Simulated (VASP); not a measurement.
A run of VASP 6.6.1 is set up as follows.

The input INCAR:

```
PREC = Accurate ; ENCUT = 500
EDIFF = 1E-6 ; ISMEAR = 0
SIGMA = 0.05 ; LREAL = F
LASPH = T ; NELM = 120
ALGO = Normal ; ISIF = 2
LWAVE = F ; LCHARG = T
GGA = PE ; LELF = T
LVHAR = T ; NBANDS = 19
GGA_COMPAT = F
```

File KPOINTS:

```
regular mesh
0
Gamma
  10 10 6
```

POSCAR

```
ZrS2
1.0
    3.6851820820      0.0000000000      0.0000000000
   -1.8425910410      3.1914613006      0.0319146130
    0.0000000000      0.0675780464      6.7578046356
Zr S
1 2
Direct
    0.0000000000      0.0000000000      0.0000000000
    0.3333333333      0.6666666667      0.2143236176
    0.6666666667      0.3333333333      0.7856763824
```

Potentials or basis: VASP PAW PBE potentials, release 64 (Zr_sv, S).

Run with:

```sh
$ cat potpaw_PBE.64/Zr_sv/POTCAR potpaw_PBE.64/S/POTCAR > POTCAR
$ mpirun -np 1 vasp_std > vasp.out
```

(1) Estimate the largest force.

(2) Estimate the band gap on the k mesh.

Results:

(1) 0.197 eV/Å.

(2) 1.10 eV (least direct gap 1.65 eV).

Time and hardware: the PBE single point behind this (3 atoms in its input) took 4.9 min of wall time on one MPI rank of virtual AMD Turin. The host was shared, so the time is rough.
